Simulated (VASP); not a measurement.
A run of VASP 6.6.1:

INCAR

```
SYSTEM = Ge
  PREC = Accurate
  ENCUT = 520
  EDIFF = 1E-6
  ISMEAR = 0
  SIGMA = 0.15
  LREAL = .FALSE.
  LASPH = .TRUE.
  NELM = 80
  ALGO = Normal
  ISIF = 2
  LWAVE = .FALSE.
  LCHARG = .FALSE.
  NBANDS = 21
```

File KPOINTS:

```
Automatic mesh
0
G
  14 14 14
  0 0 0
```

The input POSCAR:

```
Ge
1.0
    0.0000000000      2.8763425870      2.6794521798
    2.8763425870      0.0000000000      2.6794521798
    2.8763425870      2.8763425870      0.0000000000
Ge
2
Direct
    0.5029174098      0.4970825902      0.4970825902
    0.7470825902      0.7529174098      0.7529174098
```

Potentials or basis: VASP PAW LDA potentials, release 64 (Ge_d).

Command:

```console
$ cat potpaw_LDA.64/Ge_d/POTCAR > POTCAR
$ mpirun -np 1 vasp_std > vasp.out
```

Hardware: 1 thread of Intel Xeon 8259CL, on a shared host.

Q: How long does it take, and how much memory?

A: Wall time 13 min on 1 thread of Intel Xeon 8259CL, on a shared host, peak memory 0.58 GiB. Counts: scf iterations 11, k points 744.
